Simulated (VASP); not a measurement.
# LiH20ClO10 in VASP: single point with PBE

Aim: the single point of LiH20ClO10 with PBE.

Everything below comes from runs of VASP 6.6.1. Logs are shortened: lines on timing, memory, paths and dates and some standing lists are left out, and cuts for length are marked.

### Step 1. The cell of the first run

The cell holds a disordered packing, 32 atoms: a = 6.765 Å, b = 6.765 Å, c = 6.765 Å, α = 90.00°, β = 90.00°, γ = 90.00°.

### Step 2. Single point, PBE

File INCAR:

```
PREC = Accurate
ENCUT = 650
EDIFF = 1E-6
ISMEAR = -1
SIGMA = 0.05
LREAL = Auto
LASPH = True
NELM = 120
ALGO = Normal
ISIF = 2
LWAVE = False
LCHARG = True
GGA = PE
LELF = True
LVHAR = True
NBANDS = 67
GGA_COMPAT = False
```

File KPOINTS:

```
regular mesh
0
Gamma
  1 1 1
```

File POSCAR:

```
LiH20ClO10
1.0
    6.7649870000      0.0000000000      0.0000000000
    0.0000000000      6.7649870000      0.0000000000
    0.0000000000      0.0000000000      6.7649870000
O H Li Cl
10 20 1 1
Direct
    0.4617008133      0.7596614746      0.6454853498
    0.8433571269      0.1739692922      0.2142058810
    0.0499335771      0.3744722643      0.7967347166
    0.2956251062      0.5941179192      0.2890914646
    0.0381079816      0.6956258748      0.5825583996
    0.1781230326      0.1532745000      0.4111463924
    0.5505849457      0.4728464371      0.9175331749
    0.7622926696      0.5339847660      0.3681012247
    0.2889732087      0.0503474730     -0.0329195015
    0.5406810094      0.1719293770      0.6761136422
    0.4747976604      0.6404003437      0.5701710883
    0.4899787686      0.7164832689      0.7740739191
    0.9595140390      0.1021287994      0.2387587737
    0.7602675364      0.1300815508      0.1007245099
   -0.0031042188      0.3795277064      0.9249241721
    0.0788915042      0.5155811829      0.7431499868
    0.4177687259      0.5932014356      0.2088400170
    0.1870513572      0.5654999780      0.2091356569
   -0.0129194631      0.7584789150      0.6872740480
   -0.0665633208      0.6287373501      0.5094023093
    0.1295641810      0.2171918438      0.5330682823
    0.1689877601      0.2725799769      0.3177685338
    0.6842585211      0.5241103937      0.9256632718
    0.5435782803      0.3472438306      0.8401198701
    0.7577545973      0.6257513873      0.2628534246
    0.8077768664      0.3957731183      0.3009022782
    0.1721954529     -0.0131707570     -0.0931265648
    0.3654552477      0.1257208624     -0.1211236622
    0.5235043319      0.0311308802      0.6532902428
    0.5555960418      0.2520773506      0.5263276929
    0.2554919913     -0.1479973280      0.4509247394
    0.8825441941      0.8106445733      1.0327292573
```

Potentials or basis: VASP PAW PBE potentials, release 64 (O, H, Li_sv, Cl).

On the command line:

```
cat potpaw_PBE.64/O/POTCAR potpaw_PBE.64/H/POTCAR potpaw_PBE.64/Li_sv/POTCAR potpaw_PBE.64/Cl/POTCAR > POTCAR
mpirun -np 1 vasp_gam > vasp.out
```

OUTCAR:

```text
PREC = Accurate
   ENCUT = 650
   EDIFF = 1E-6
   ISMEAR = -1
   LREAL = Auto
   LASPH = True
   NELM = 120
   ISIF = 2
   GGA = PE

 ion  position               nearest neighbor table
   1  0.462  0.760  0.645-  12 0.94  11 0.96  31 2.02
   2  0.843  0.174  0.214-  13 0.94  14 1.00
   3  0.050  0.374  0.797-  15 0.94  16 1.04
   4  0.296  0.594  0.289-  18 0.93  17 0.99  31 2.08
   5  0.038  0.696  0.583-  19 0.90  20 0.98  31 2.02
   6  0.178  0.153  0.411-  21 0.99  22 1.03  31 2.12
   7  0.551  0.473  0.918-  23 0.97  24 1.00
   8  0.762  0.534  0.368-  25 0.95  26 1.08
   9  0.289  0.050  0.967-  28 0.94  27 0.99
  10  0.541  0.172  0.676-  29 0.97  30 1.15
  11  0.475  0.640  0.570-   1 0.96
  12  0.490  0.716  0.774-   1 0.94
  13  0.960  0.102  0.239-   2 0.94
  14  0.760  0.130  0.101-   2 1.00
  15  0.997  0.380  0.925-   3 0.94
  16  0.079  0.516  0.743-   3 1.04
[... 12 lines left out ...]
  29  0.524  0.031  0.653-  10 0.97
  30  0.556  0.252  0.526-  10 1.15
  31  0.255  0.852  0.451-   1 2.02   5 2.02   4 2.08   6 2.12
  32  0.883  0.811  0.033-

  LATTYP: Found a simple cubic cell.
 ALAT       =     6.7649870000

  Lattice vectors:

 A1 = (   6.7649870000,   0.0000000000,   0.0000000000)
 A2 = (   0.0000000000,   6.7649870000,   0.0000000000)
 A3 = (   0.0000000000,   0.0000000000,   6.7649870000)

Analysis of symmetry for initial positions (statically):
=====================================================================
 Subroutine PRICEL returns:
 Original cell was already a primitive cell.

 Routine SETGRP: Setting up the symmetry group for a
 simple cubic supercell.

 Subroutine GETGRP returns: Found  1 space group operations
 (whereof  1 operations were pure point group operations)
 out of a pool of 48 trial point group operations.

The static configuration has the point symmetry C_1 .

Analysis of symmetry for dynamics (positions and initial velocities):
=====================================================================
 Subroutine PRICEL returns:
 Original cell was already a primitive cell.

 Routine SETGRP: Setting up the symmetry group for a
 simple cubic supercell.

 Subroutine GETGRP returns: Found  1 space group operations
 (whereof  1 operations were pure point group operations)
 out of a pool of 48 trial point group operations.

The dynamic configuration has the point symmetry C_1 .

 Subroutine INISYM returns: Found  1 space group operations
 (whereof  1 operations are pure point group operations),
 and found     1 'primitive' translations

----------------------------------------------------------------------------------------

                                     Primitive cell

  volume of cell :     309.6000

  direct lattice vectors                    reciprocal lattice vectors
     6.764987000  0.000000000  0.000000000     0.147819944  0.000000000  0.000000000
     0.000000000  6.764987000  0.000000000     0.000000000  0.147819944  0.000000000
     0.000000000  0.000000000  6.764987000     0.000000000  0.000000000  0.147819944

  length of vectors
     6.764987000  6.764987000  6.764987000     0.147819944  0.147819944  0.147819944

  position of ions in fractional coordinates (direct lattice)
     0.461700813  0.759661475  0.645485350
     0.843357127  0.173969292  0.214205881
     0.049933577  0.374472264  0.796734717
     0.295625106  0.594117919  0.289091465
     0.038107982  0.695625875  0.582558400
     0.178123033  0.153274500  0.411146392
[... 24 lines left out ...]
     0.255491991  0.852002672  0.450924739
     0.882544194  0.810644573  0.032729257

  ion indices of the primitive-cell ions
   primitive index   ion index
                 1           1
                 2           2
                 3           3
                 4           4
                 5           5
                 6           6
[... 24 lines left out ...]
                31          31
                32          32

----------------------------------------------------------------------------------------

 KPOINTS: regular mesh

Automatic generation of k-mesh.
 Grid dimensions read from file:
 generate k-points for:    1    1    1

 Generating k-lattice:

  Cartesian coordinates                     Fractional coordinates (reciprocal lattice)
     0.147819944  0.000000000  0.000000000     1.000000000  0.000000000  0.000000000
     0.000000000  0.147819944  0.000000000     0.000000000  1.000000000  0.000000000
     0.000000000  0.000000000  0.147819944     0.000000000  0.000000000  1.000000000

  Length of vectors
     0.147819944  0.147819944  0.147819944

  Shift w.r.t. Gamma in fractional coordinates (k-lattice)
     0.000000000  0.000000000  0.000000000

 Subroutine IBZKPT returns following result:
 ===========================================

 Found      1 irreducible k-points:

 Following reciprocal coordinates:
            Coordinates               Weight
  0.000000  0.000000  0.000000      1.000000
   k-points           NKPTS =      1   k-points in BZ     NKDIM =      1   number of bands    NBANDS=     67
   number of dos      NEDOS =    301   number of ions     NIONS =     32
   total plane-waves  NPLWV = 175616
   dimension x,y,z NGX =    56 NGY =   56 NGZ =   56
   dimension x,y,z NGXF=   112 NGYF=  112 NGZF=  112
   ions per type =              10  20   1   1
   NGX,Y,Z   is equivalent  to a cutoff of  13.76, 13.76, 13.76 a.u.
   NGXF,Y,Z  is equivalent  to a cutoff of  27.52, 27.52, 27.52 a.u.
 SYSTEM =  unknown system
   PREC   = accura    normal or accurate (medium, high low for compatibility)
   ISTART =      0    job   : 0-new  1-cont  2-samecut
   ICHARG =      2    charge: 1-file 2-atom 10-const
   ISPIN  =      1    spin polarized calculation?
   LNONCOLLINEAR =      F non collinear calculations
   LSORBIT =      F    spin-orbit coupling
   LASPH  =      T    aspherical Exc in radial PAW
   ENCUT  =  650.0 eV  47.77 Ry    6.91 a.u.  14.06 14.06 14.06*2*pi/ulx,y,z
   NELM   =    120;   NELMIN=  2; NELMDL= -5     # of ELM steps
   EDIFF  = 0.1E-05   stopping-criterion for ELM
   LREAL  =      T    real-space projection
   EDIFFG = 0.1E-04   stopping-criterion for IOM
   NSW    =      0    number of steps for IOM
   IBRION =     -1    ionic relax: 0-MD 1-quasi-New 2-CG
   NFREE  =      0    steps in history (QN), initial steepest desc. (CG)
   ISIF   =      2    stress and relaxation
   ISYM   =      2    0-nonsym 1-usesym 2-fastsym
   POTIM  = 0.5000    time-step for ionic-motion
   TEBEG  =    0.0;   TEEND  =   0.0 temperature during run
   PSTRESS=    0.0 pullay stress
   NELECT =      90.0000    total number of electrons
   NUPDOWN=      -1.0000    fix difference up-down
   EMIN   =  10.00;   EMAX   =-10.00  energy-range for DOS
   EFERMI =   0.00;   METHOD = LEGACY
   ISMEAR =    -1;   SIGMA  =   0.05  broadening in eV -4-tet -1-fermi 0-gaus
   EFERMI_NEDOS =   21; number of points for ismear=-14 and -15
   IALGO  =     38    algorithm
   IMIX   =      4    mixing-type and parameters
     AMIX     =   0.40;   BMIX     =  1.00
     AMIX_MAG =   1.60;   BMIX_MAG =  1.00
  volume/ion in A,a.u.               =       9.67        65.29
  Fermi-wavevector in a.u.,A,eV,Ry     =   1.084481  2.049372 16.001805  1.176100
  Thomas-Fermi vector in A             =   2.220572
   LORBIT       =      0    0 simple, 1 ext, 2 COOP (PROOUT), +10 PAW based schemes
   GGA     = PE    functional components
   LHFCALC =     F    Hartree Fock is set to
   AEXX    =    0.0000 exact exchange contribution
   IVDW    =     0    specifies the selected vdW correction
   LEPSILON=     F    determine dielectric tensor
   LRPA    =     F    only Hartree local field effects (RPA)
 non-spin polarized calculation
  energy-cutoff  :      650.00
  volume of cell :      309.60
 maximum number of plane-waves:      5817
   NGX = 29   NGY = 29   NGZ = 29

 number of electron      90.0000010 magnetization

 Free energy of the ion-electron system (eV)
  ---------------------------------------------------
  ext. energy  EPLUGINS =         0.00000000
  ---------------------------------------------------
  free energy    TOTEN  =      -150.97497935 eV

  energy without entropy =     -150.97497935  energy(sigma->0) =     -150.97497935

 E-fermi :  -0.9470     XC(G=0):  -7.3486

 val. band max:       -2.3269507078   @ k =   0.0000   0.0000   0.0000
 cond. band min:       1.5289004729   @ k =   0.0000   0.0000   0.0000
 fundamental gap:      3.8558511807
 Fermi energy:        -0.9470183623

 k-point     1 :       0.0000    0.0000    0.0000
  band No.  band energies     occupation
      1     -46.0304      2.00000
      2     -22.5013      2.00000
      3     -22.3072      2.00000
      4     -22.2670      2.00000
      5     -22.0559      2.00000
      6     -21.5560      2.00000
[... 49 lines left out ...]
     56       6.7411      0.00000
     57       6.7691      0.00000
 [bands above 57 left out]

------------------------ aborting loop because EDIFF is reached ----------------------------------------

  FORCE on cell =-STRESS in cart. coord.  units (eV):
  Direction    XX          YY          ZZ          XY          YZ          ZX
  --------------------------------------------------------------------------------------
  -------------------------------------------------------------------------------------
  Total        5.7475800      0.0452866      5.6600443     -1.6965531      3.6184314      0.3014078
  in kB       29.7436805      0.2343576     29.2906840     -8.7796489     18.7253534      1.5597832
  external PRESSURE =      19.7562407 kB  Pullay stress =       0.0000000 kB

 VOLUME and BASIS-vectors are now :
 -----------------------------------------------------------------------------
  energy-cutoff  :      650.00
  volume of cell :      309.60
      direct lattice vectors                 reciprocal lattice vectors
     6.764987000  0.000000000  0.000000000     0.147819944  0.000000000  0.000000000
     0.000000000  6.764987000  0.000000000     0.000000000  0.147819944  0.000000000
     0.000000000  0.000000000  6.764987000     0.000000000  0.000000000  0.147819944

 POSITION                                       TOTAL-FORCE (eV/Angst)
 -----------------------------------------------------------------------------------
      3.12340      5.13910      4.36670        -0.585281      1.649273     -2.054032
      5.70530      1.17690      1.44910        -2.975428      2.820372     -0.446033
      0.33780      2.53330      5.38990         1.235851      0.959298     -2.566643
      1.99990      4.01920      1.95570         2.471971      0.683998      1.453772
      0.25780      4.70590      3.94100         3.303285     -1.265222     -3.390120
      1.20500      1.03690      2.78140        -0.263864      1.782705     -0.661340
[... 24 lines left out ...]
      1.72840      5.76379      3.05050        -0.371588     -0.168270     -0.085621
      5.97040      5.48400      0.22141         0.043746     -0.807416     -0.691143
 -----------------------------------------------------------------------------------
    total drift:                               -0.001160     -0.002947     -0.009717

  FREE ENERGIE OF THE ION-ELECTRON SYSTEM (eV)
  ---------------------------------------------------
  free  energy   TOTEN  =      -150.9749793545 eV

  energy  without entropy=     -150.9749793545  energy(sigma->0) =     -150.97497935
```

Wall time 69 s (1 thread of Intel Xeon (Emerald Rapids), shared host); peak memory 0.39 GiB.

Results:

| Item | Value |
| --- | --- |
| Free energy | -150.9750 eV |
| Pressure | 2.0 GPa |
| Largest force | 5.488 eV/Å |
| Band gap on the k mesh | 3.86 eV |

Forces in eV/Å, atoms in the order of the input:
```
O   -0.585  1.649 -2.054
O   -2.975  2.820 -0.446
O    1.236  0.959 -2.567
O    2.472  0.684  1.454
O    3.303 -1.265 -3.390
O   -0.264  1.783 -0.661
O   -0.649  0.168  0.494
O    0.443 -3.466  0.880
O   -1.158 -1.637  2.007
O    0.675  2.838 -3.956
H    0.341 -0.650 -0.584
H    0.277 -0.736  2.331
H    1.246 -1.538 -0.111
H    1.207 -0.311  0.902
H   -0.563  0.170  1.516
H   -0.577 -1.770  0.771
H   -0.759 -0.395 -0.238
H   -1.579 -0.045 -1.777
H   -2.439  2.569  4.191
H   -1.140 -0.429 -0.679
H    0.035 -0.294  0.320
H    0.722 -1.875  0.979
H    0.428 -0.100 -0.132
H    0.509  0.536  0.098
H    0.196  1.424 -1.664
H   -0.803  1.537  0.832
H    0.615  0.578  0.148
H    0.260  0.837 -1.530
H    0.239 -0.498 -0.451
H   -0.385 -2.566  4.094
Li  -0.372 -0.168 -0.086
Cl   0.044 -0.807 -0.691
```

Caveat: the k points lie up to 0.93 Å⁻¹ apart; the atoms stand as in a frame of molecular dynamics.
